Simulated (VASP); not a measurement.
Set up this calculation in VASP 6.6.1, as the native input.

```
Task                   : single point
Functional             : PBE
Dispersion             : D3(BJ)
Potentials or basis    : VASP PAW PBE potentials, release 64 (H)
Cutoff                 : 400 eV
k mesh                 : 1 × 1 × 1
Occupations            : gaussian, width 0.02 eV
Spin                   : no spin polarisation
Dipole correction      : no
Further INCAR settings : ALGO = Normal; EDIFF = 1e-06; NBANDS = 8; NELMDL = -8
```

The structure of H2 lies in POSCAR:

```
H
1.0
   10.0000000000      0.0000000000      0.0000000000
    0.0000000000     10.0000000000      0.0000000000
    0.0000000000      0.0000000000     10.0000000000
H
2
Direct
    0.5000000000      0.5000000000      0.4700000000
    0.5000000000      0.5000000000      0.5300000000
```

These files were run (other wordings do the same):

INCAR

```
SYSTEM = H
PREC = Accurate
ENCUT = 400
EDIFF = 1E-6
ISMEAR = 0
SIGMA = 0.02
LREAL = .False.
LASPH = .True.
NELM = 120
ALGO = Normal
ISIF = 2
LWAVE = .False.
LCHARG = .False.
GGA = PE
IVDW = 12
NBANDS = 8
GGA_COMPAT = .False.
NELMDL = -8
```

KPOINTS

```
Automatic mesh
0
Gamma
  1 1 1
  0 0 0
```

Potentials or basis: VASP PAW PBE potentials, release 64 (H).

The run is started by

```console
$ cat potpaw_PBE.64/H/POTCAR > POTCAR
$ mpirun -np 1 vasp_gam > vasp.out
```

It gave:

```yaml
Largest_force: 8.889 eV/Å
Gap_between_the_frontier_levels: 10.95 eV
Dispersion_energy_per_atom: -0.001 eV
```

Run time: 34 s on 1 thread of Intel Xeon 8481C, on a shared host, peak memory 0.62 GiB.
